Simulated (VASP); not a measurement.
# WS2 (P6_3/mmc) in VASP: further runs

WS2 is run at these levels: PBEsol+D3(BJ); tasks: relaxation of shape and atoms at fixed volume.

Program: VASP 6.6.1. These are calculated values, not measurements. Logs are shortened: lines on timing, memory, paths and dates and some standing lists are left out, and cuts for length are marked.

## 1. The cell of the first run

The structure is hexagonal, space group P6_3/mmc (No. 194). The conventional cell has a = 3.014 Å, b = 3.014 Å, c = 11.062 Å, α = 90.00°, β = 90.00°, γ = 120.00°. Within 3.1 Å of W (site symmetry -6m2) lie 6 S at 2.34 Å and 6 W at 3.01 Å. Within 3.1 Å of S (site symmetry 3m) lie 3 W at 2.34 Å and 9 S at 2.97 to 3.01 Å.

## 2. Relaxation of shape and atoms at fixed volume, PBEsol+D3(BJ) (volume scaled by 0.88)

Contents of INCAR:

```
PREC = Accurate ; ENCUT = 600
EDIFF = 1E-6 ; ISMEAR = 0
SIGMA = 0.02 ; LREAL = F
LASPH = T ; NELM = 60
ALGO = Normal ; ISIF = 4
LWAVE = F ; LCHARG = F
GGA = PS ; IVDW = 12
IBRION = 2 ; NSW = 50
EDIFFG = -0.01
```

Contents of KPOINTS:

```
regular mesh
0
Gamma
  12 12 4
```

Contents of POSCAR:

```
WS2
1.0
    3.0141859500      0.0000000000      0.0000000000
   -1.5070929750      2.6103616044      0.0000000000
    0.0000000000      0.0000000000     11.0619928312
W S
2 4
Direct
    0.3333333333      0.6666666667      0.2500000000
    0.6666666667      0.3333333333      0.7500000000
    0.3333333333      0.6666666667      0.6087815343
    0.6666666667      0.3333333333      0.1087815343
    0.3333333333      0.6666666667      0.8912184657
    0.6666666667      0.3333333333      0.3912184657
```

Potentials or basis: VASP PAW PBE potentials, release 64 (W_sv, S).

Launch:

```console
> cat potpaw_PBE.64/W_sv/POTCAR potpaw_PBE.64/S/POTCAR > POTCAR
> mpirun -np 1 vasp_std > vasp.out
```

OUTCAR:

```text
PREC = Accurate
   ENCUT = 600
   EDIFF = 1E-6
   ISMEAR = 0
   LREAL = F
   LASPH = T
   NELM = 60
   ISIF = 4
   GGA = PS
   IVDW = 12
   IBRION = 2
   NSW = 50
   EDIFFG = -0.01
 IVDW          = 12

 ion  position               nearest neighbor table
   1  0.333  0.667  0.250-   4 2.34   6 2.34   4 2.34   6 2.34   4 2.34   6 2.34
   2  0.667  0.333  0.750-   3 2.34   5 2.34   3 2.34   5 2.34   3 2.34   5 2.34
   3  0.333  0.667  0.609-   2 2.34   2 2.34   2 2.34
   4  0.667  0.333  0.109-   1 2.34   1 2.34   1 2.34
   5  0.333  0.667  0.891-   2 2.34   2 2.34   2 2.34
   6  0.667  0.333  0.391-   1 2.34   1 2.34   1 2.34

  LATTYP: Found a hexagonal cell.
 ALAT       =     3.0141859500
 C/A-ratio  =     3.6699769074

  Lattice vectors:

 A1 = (   3.0141859500,   0.0000000000,   0.0000000000)
 A2 = (  -1.5070929750,   2.6103616044,   0.0000000000)
 A3 = (   0.0000000000,   0.0000000000,  11.0619928312)

Analysis of symmetry for initial positions (statically):
=====================================================================
 Subroutine PRICEL returns:
 Original cell was already a primitive cell.

 Routine SETGRP: Setting up the symmetry group for a
 hexagonal supercell.

 Subroutine GETGRP returns: Found 24 space group operations
 (whereof 12 operations were pure point group operations)
 out of a pool of 24 trial point group operations.

The static configuration has the point symmetry D_3d.
 The point group associated with its full space group is D_6h.

Analysis of symmetry for dynamics (positions and initial velocities):
=====================================================================
 Subroutine PRICEL returns:
 Original cell was already a primitive cell.

 Routine SETGRP: Setting up the symmetry group for a
 hexagonal supercell.

 Subroutine GETGRP returns: Found 24 space group operations
 (whereof 12 operations were pure point group operations)
 out of a pool of 24 trial point group operations.

The dynamic configuration has the point symmetry D_3d.
 The point group associated with its full space group is D_6h.

 Subroutine INISYM returns: Found 24 space group operations
 (whereof 12 operations are pure point group operations),
 and found     1 'primitive' translations

----------------------------------------------------------------------------------------

                                     Primitive cell

  volume of cell :      87.0370

  direct lattice vectors                    reciprocal lattice vectors
     3.014185950  0.000000000  0.000000000     0.331764535  0.191544344  0.000000000
    -1.507092975  2.610361604  0.000000000     0.000000000  0.383088687  0.000000000
     0.000000000  0.000000000 11.061992831     0.000000000  0.000000000  0.090399625

  length of vectors
     3.014185950  3.014185950 11.061992831     0.383088687  0.383088687  0.090399625

  position of ions in fractional coordinates (direct lattice)
     0.333333333  0.666666667  0.250000000
     0.666666667  0.333333333  0.750000000
     0.333333333  0.666666667  0.608781534
     0.666666667  0.333333333  0.108781534
     0.333333333  0.666666667  0.891218466
     0.666666667  0.333333333  0.391218466

  ion indices of the primitive-cell ions
   primitive index   ion index
                 1           1
                 2           2
                 3           3
                 4           4
                 5           5
                 6           6

----------------------------------------------------------------------------------------

 KPOINTS: regular mesh

Automatic generation of k-mesh.
 Grid dimensions read from file:
 generate k-points for:   12   12    4

 Generating k-lattice:

  Cartesian coordinates                     Fractional coordinates (reciprocal lattice)
     0.027647045  0.015962029  0.000000000     0.083333333  0.000000000  0.000000000
     0.000000000  0.031924057  0.000000000     0.000000000  0.083333333  0.000000000
     0.000000000  0.000000000  0.022599906     0.000000000  0.000000000  0.250000000

  Length of vectors
     0.031924057  0.031924057  0.022599906

  Shift w.r.t. Gamma in fractional coordinates (k-lattice)
     0.000000000  0.000000000  0.000000000

 Subroutine IBZKPT returns following result:
 ===========================================

 Found     57 irreducible k-points:

 Following reciprocal coordinates:
            Coordinates               Weight
  0.000000  0.000000  0.000000      1.000000
  0.083333  0.000000  0.000000      6.000000
  0.166667 -0.000000  0.000000      6.000000
  0.250000 -0.000000  0.000000      6.000000
  0.333333 -0.000000  0.000000      6.000000
  0.416667 -0.000000  0.000000      6.000000
[... 16 lines left out ...]
  0.250000 -0.000000  0.250000     12.000000
  0.333333 -0.000000  0.250000     12.000000
 [... further k-points ...]
   k-points           NKPTS =     57   k-points in BZ     NKDIM =     57   number of bands    NBANDS=     31
   number of dos      NEDOS =    301   number of ions     NIONS =      6
   total plane-waves  NPLWV =  51840
   dimension x,y,z NGX =    24 NGY =   24 NGZ =   90
   dimension x,y,z NGXF=    48 NGYF=   48 NGZF=  180
   ions per type =               2   4
   NGX,Y,Z   is equivalent  to a cutoff of  13.24, 13.24, 13.53 a.u.
   NGXF,Y,Z  is equivalent  to a cutoff of  26.47, 26.47, 27.05 a.u.
 SYSTEM =  unknown system
   PREC   = accura    normal or accurate (medium, high low for compatibility)
   ISTART =      0    job   : 0-new  1-cont  2-samecut
   ICHARG =      2    charge: 1-file 2-atom 10-const
   ISPIN  =      1    spin polarized calculation?
   LNONCOLLINEAR =      F non collinear calculations
   LSORBIT =      F    spin-orbit coupling
   LASPH  =      T    aspherical Exc in radial PAW
   ENCUT  =  600.0 eV  44.10 Ry    6.64 a.u.   6.02  6.02 22.09*2*pi/ulx,y,z
   NELM   =     60;   NELMIN=  2; NELMDL= -5     # of ELM steps
   EDIFF  = 0.1E-05   stopping-criterion for ELM
   LREAL  =      F    real-space projection
   EDIFFG = -.1E-01   stopping-criterion for IOM
   NSW    =     50    number of steps for IOM
   IBRION =      2    ionic relax: 0-MD 1-quasi-New 2-CG
   NFREE  =      1    steps in history (QN), initial steepest desc. (CG)
   ISIF   =      4    stress and relaxation
   ISYM   =      2    0-nonsym 1-usesym 2-fastsym
   POTIM  = 0.5000    time-step for ionic-motion
   TEBEG  =    0.0;   TEEND  =   0.0 temperature during run
   PSTRESS=    0.0 pullay stress
   NELECT =      52.0000    total number of electrons
   NUPDOWN=      -1.0000    fix difference up-down
   EMIN   =  10.00;   EMAX   =-10.00  energy-range for DOS
   EFERMI =   0.00;   METHOD = LEGACY
   ISMEAR =     0;   SIGMA  =   0.02  broadening in eV -4-tet -1-fermi 0-gaus
   EFERMI_NEDOS =   21; number of points for ismear=-14 and -15
   IALGO  =     38    algorithm
   IMIX   =      4    mixing-type and parameters
     AMIX     =   0.40;   BMIX     =  1.00
     AMIX_MAG =   1.60;   BMIX_MAG =  1.00
  volume/ion in A,a.u.               =      14.51        97.89
  Fermi-wavevector in a.u.,A,eV,Ry     =   1.378821  2.605594 25.866683  1.901148
  Thomas-Fermi vector in A             =   2.503847
   LORBIT       =      0    0 simple, 1 ext, 2 COOP (PROOUT), +10 PAW based schemes
   GGA     = PS    functional components
   LHFCALC =     F    Hartree Fock is set to
   AEXX    =    0.0000 exact exchange contribution
   IVDW    =    12    specifies the selected vdW correction
   LEPSILON=     F    determine dielectric tensor
   LRPA    =     F    only Hartree local field effects (RPA)
 conjugate gradient relaxation of ions
 non-spin polarized calculation
 Gauss-broadening in eV      SIGMA  =   0.02
  energy-cutoff  :      600.00
  volume of cell :       87.04
 maximum number of plane-waves:      2952
   NGX = 13   NGY = 13   NGZ = 45

--------------------------------------- Ionic step        1  -------------------------------------------

 number of electron      51.9999999 magnetization

 Free energy of the ion-electron system (eV)
  ---------------------------------------------------
  ext. energy  EPLUGINS =         0.00000000
  ---------------------------------------------------
  free energy    TOTEN  =       -49.57627215 eV

  energy without entropy =      -49.57627215  energy(sigma->0) =      -49.57627215

------------------------ aborting loop because EDIFF is reached ----------------------------------------

 Edisp (eV)   -2.85277

 E8    (eV) :    -1.8532

  FORCE on cell =-STRESS in cart. coord.  units (eV):
  Direction    XX          YY          ZZ          XY          YZ          ZX
  --------------------------------------------------------------------------------------
  -------------------------------------------------------------------------------------
  Total      10.00071    10.00071    10.86543     0.00000     0.00000     0.00000
  in kB     184.09310   184.09310   200.01074     0.00000     0.00000     0.00000
  external pressure =      189.40 kB  Pullay stress =        0.00 kB

 VOLUME and BASIS-vectors are now :
 -----------------------------------------------------------------------------
  energy-cutoff  :      600.00
  volume of cell :       87.04
      direct lattice vectors                 reciprocal lattice vectors
     3.014185950  0.000000000  0.000000000     0.331764535  0.191544344  0.000000000
    -1.507092975  2.610361604  0.000000000     0.000000000  0.383088687  0.000000000
     0.000000000  0.000000000 11.061992831     0.000000000  0.000000000  0.090399625
[... 133 lines left out ...]
 POSITION                                       TOTAL-FORCE (eV/Angst)
 -----------------------------------------------------------------------------------
     -0.00000      1.74256      2.75813         0.000000      0.000000      0.000000
      1.50910      0.87128      8.27439        -0.000000     -0.000000      0.000000
     -0.00000      1.74256      6.69010         0.000000     -0.000000     -0.005909
      1.50910      0.87128      1.17384        -0.000000     -0.000000     -0.005909
     -0.00000      1.74256      9.85868         0.000000      0.000000      0.005909
      1.50910      0.87128      4.34242        -0.000000      0.000000      0.005909
 -----------------------------------------------------------------------------------
    total drift:                               -0.000000      0.000000     -0.000000

  FREE ENERGIE OF THE ION-ELECTRON SYSTEM (eV)
  ---------------------------------------------------
  free  energy   TOTEN  =       -52.4630222851 eV

  energy  without entropy=      -52.4630222408  energy(sigma->0) =      -52.46302226

--------------------------------------- Ionic step        5  -------------------------------------------

 number of electron      52.0000007 magnetization

 Free energy of the ion-electron system (eV)
  ---------------------------------------------------
  ext. energy  EPLUGINS =         0.00000000
  ---------------------------------------------------
  free energy    TOTEN  =       -49.60891816 eV

  energy without entropy =      -49.60891809  energy(sigma->0) =      -49.60891812

 E-fermi :  10.6403     XC(G=0): -12.3531

 val. band max:       10.5895016043   @ k =   0.0000   0.0000   0.0000
 cond. band min:      10.6973942679   @ k =   0.1667   0.1667   0.0000
 fundamental gap:      0.1078926636
 Fermi energy:        10.6403193781

 k-point     1 :       0.0000    0.0000    0.0000
  band No.  band energies     occupation
      1     -64.1994      2.00000
      2     -64.1994      2.00000
      3     -28.6067      2.00000
      4     -28.6061      2.00000
      5     -28.2509      2.00000
      6     -28.2509      2.00000
[... 805 lines left out ...]
     30      12.6417      0.00000
     31      13.4018      0.00000

 [... further k-points ...]

------------------------ aborting loop because EDIFF is reached ----------------------------------------

 Edisp (eV)   -2.85413

 E8    (eV) :    -1.8544

  FORCE on cell =-STRESS in cart. coord.  units (eV):
  Direction    XX          YY          ZZ          XY          YZ          ZX
  --------------------------------------------------------------------------------------
  -------------------------------------------------------------------------------------
  Total       8.32472     8.32472     8.32059     0.00000     0.00000     0.00000
  in kB     153.24133   153.24133   153.16547     0.00000     0.00000     0.00000
  external pressure =      153.22 kB  Pullay stress =        0.00 kB

 VOLUME and BASIS-vectors are now :
 -----------------------------------------------------------------------------
  energy-cutoff  :      600.00
  volume of cell :       87.04
      direct lattice vectors                 reciprocal lattice vectors
     3.018984039  0.000000000  0.000000000     0.331237260  0.191239921 -0.000000000
    -1.509492020  2.614516872  0.000000000     0.000000000  0.382479842 -0.000000000
    -0.000000000  0.000000000 11.026858990     0.000000000  0.000000000  0.090687656

 POSITION                                       TOTAL-FORCE (eV/Angst)
 -----------------------------------------------------------------------------------
     -0.00000      1.74301      2.75671         0.000000     -0.000000      0.000000
      1.50949      0.87151      8.27014        -0.000000      0.000000      0.000000
     -0.00000      1.74301      6.68623        -0.000000     -0.000000     -0.002156
      1.50949      0.87151      1.17280         0.000000     -0.000000     -0.002156
     -0.00000      1.74301      9.85406        -0.000000      0.000000      0.002156
      1.50949      0.87151      4.34063         0.000000      0.000000      0.002156
 -----------------------------------------------------------------------------------
    total drift:                               -0.000000      0.000000     -0.000000

  FREE ENERGIE OF THE ION-ELECTRON SYSTEM (eV)
  ---------------------------------------------------
  free  energy   TOTEN  =       -52.4630505262 eV

  energy  without entropy=      -52.4630504613  energy(sigma->0) =      -52.46305049

 reached required accuracy - stopping structural energy minimisation
```

It took 11 min on 1 thread of Oxide Virtual Turin-like, shared host; peak memory 0.3 GiB.

Results:

* Free energy: -52.4631 eV
* Energy gained by relaxing: 5.7 meV/atom
* Ionic steps: 5
* Pressure after relaxing: 15.3 GPa
* Band gap on the k mesh: 0.11 eV, indirect (least direct gap 1.31 eV)
* Dispersion energy per atom: -0.476 eV

Forces in eV/Å, atoms in the order of the input:
```
W    0.000  0.000  0.000
W    0.000  0.000  0.000
S    0.000  0.000 -0.002
S    0.000  0.000 -0.002
S    0.000  0.000  0.002
S    0.000  0.000  0.002
```

The path:
| step | energy change (eV) | largest force (eV/Å) | pressure (GPa) | volume (Å³) |
| --- | --- | --- | --- | --- |
| 1 | 0.0000 | 0.6642 | 18.94 | 87.04 |
| 2 | -0.0226 | 0.2491 | 14.26 | 87.04 |
| 3 | -0.0296 | 0.0442 | 15.76 | 87.04 |
| 4 | -0.0340 | 0.0059 | 15.36 | 87.04 |
| 5 | -0.0340 | 0.0022 | 15.32 | 87.04 |

Final structure:
```
CELL_PARAMETERS angstrom
3.01898 0.00000 0.00000
-1.50949 2.61452 0.00000
0.00000 0.00000 11.02686
ATOMIC_POSITIONS crystal
W 0.33333 0.66667 0.25000
W 0.66667 0.33333 0.75000
S 0.33333 0.66667 0.60636
S 0.66667 0.33333 0.10636
S 0.33333 0.66667 0.89364
S 0.66667 0.33333 0.39364
```

Caveat: the cell differs from its parent crystal (volume scaled by 0.88); the PAW data sets were made with another functional, which shifts forces and pressure a little; spin-orbit coupling is left out, which moves the levels of the heavy elements. A k mesh can miss the band edges.

## 3. Relaxation of shape and atoms at fixed volume, PBEsol+D3(BJ) (volume scaled by 0.91)

Contents of INCAR:

```
  PREC = Accurate
  ENCUT = 600
  EDIFF = 1E-6
  ISMEAR = 0
  SIGMA = 0.02
  LREAL = False
  LASPH = True
  NELM = 100
  ALGO = Normal
  ISIF = 4
  LWAVE = False
  LCHARG = False
  GGA = PS
  IVDW = 12
  IBRION = 2
  NSW = 50
  EDIFFG = -0.01
```

Contents of KPOINTS:

```
Automatic mesh
0
Gamma
  12 12 4
```

Contents of POSCAR:

```
WS2
1.0
    3.0406067441      0.0000000000      0.0000000000
   -1.5203033721      2.6332426833      0.0000000000
    0.0000000000      0.0000000000     11.2411738967
W S
2 4
Direct
    0.3333333333      0.6666666667      0.2500000000
    0.6666666667      0.3333333333      0.7500000000
    0.3333333333      0.6666666667      0.6112196577
    0.6666666667      0.3333333333      0.1112196577
    0.3333333333      0.6666666667      0.8887803423
    0.6666666667      0.3333333333      0.3887803423
```

Potentials or basis: VASP PAW PBE potentials, release 64 (W_sv, S).

Launch:

```console
> cat potpaw_PBE.64/W_sv/POTCAR potpaw_PBE.64/S/POTCAR > POTCAR
> mpirun -np 1 vasp_std > vasp.out
```

Run time: 12 min. Hardware: 1 thread of Oxide Virtual Turin-like, shared host; peak memory 0.3 GiB.

It converged, with:

| Quantity | Value |
| --- | --- |
| Free energy | -52.6974 eV |
| Energy gained by relaxing | 5.6 meV/atom |
| Ionic steps | 5 |
| Pressure after relaxing | 10.1 GPa |
| Band gap on the k mesh | 0.27 eV, indirect (least direct gap 1.55 eV) |
| Dispersion energy per atom | -0.460 eV |

Forces on the atoms (eV/Å):
```
W    0.000  0.000  0.000
W    0.000  0.000  0.000
S    0.000  0.000 -0.003
S    0.000  0.000 -0.003
S    0.000  0.000  0.003
S    0.000  0.000  0.003
```

Step by step:
```
step  energy change (eV)  largest force (eV/Å)  pressure (GPa)  volume (Å³)
   1              0.0000                0.6353           13.72        90.00
   2             -0.0236                0.1936            9.47        90.00
   3             -0.0283                0.0416           10.67        90.00
   4             -0.0337                0.0093           10.20        90.00
   5             -0.0339                0.0028           10.12        90.00
```

Final structure:
```
W S
1.0
     3.04791    0.00000    0.00000
    -1.52396    2.63957    0.00000
     0.00000    0.00000   11.18737
W S
2 4
Direct
  0.33333 0.66667 0.25000
  0.66667 0.33333 0.75000
  0.33333 0.66667 0.60871
  0.66667 0.33333 0.10871
  0.33333 0.66667 0.89129
  0.66667 0.33333 0.39129
```

Levels at points of the mesh, in eV from the valence-band top:
```csv
k point,band 22,band 23,band 24,band 25,band 26,band 27,band 28,band 29,band 30,band 31
"(0.00, 0.00, 0.00)",-2.33,-2.33,-2.10,-0.92,0.00,1.92,1.92,2.15,2.15,2.17
"(0.50, 0.00, 0.00)",-3.20,-2.47,-2.42,-1.97,-1.73,2.18,2.41,2.53,2.83,3.09
"(0.00, 0.00, 0.50)",-2.44,-2.44,-2.44,-0.25,-0.25,2.04,2.04,2.04,2.04,2.36
"(0.50, 0.00, 0.50)",-3.62,-2.13,-2.13,-2.10,-2.10,2.44,2.44,2.71,2.71,3.27
```

Caveat: the cell differs from its parent crystal (volume scaled by 0.91); the PAW data sets were made with another functional, which shifts forces and pressure a little; spin-orbit coupling is left out, which moves the levels of the heavy elements. A k mesh can miss the band edges.
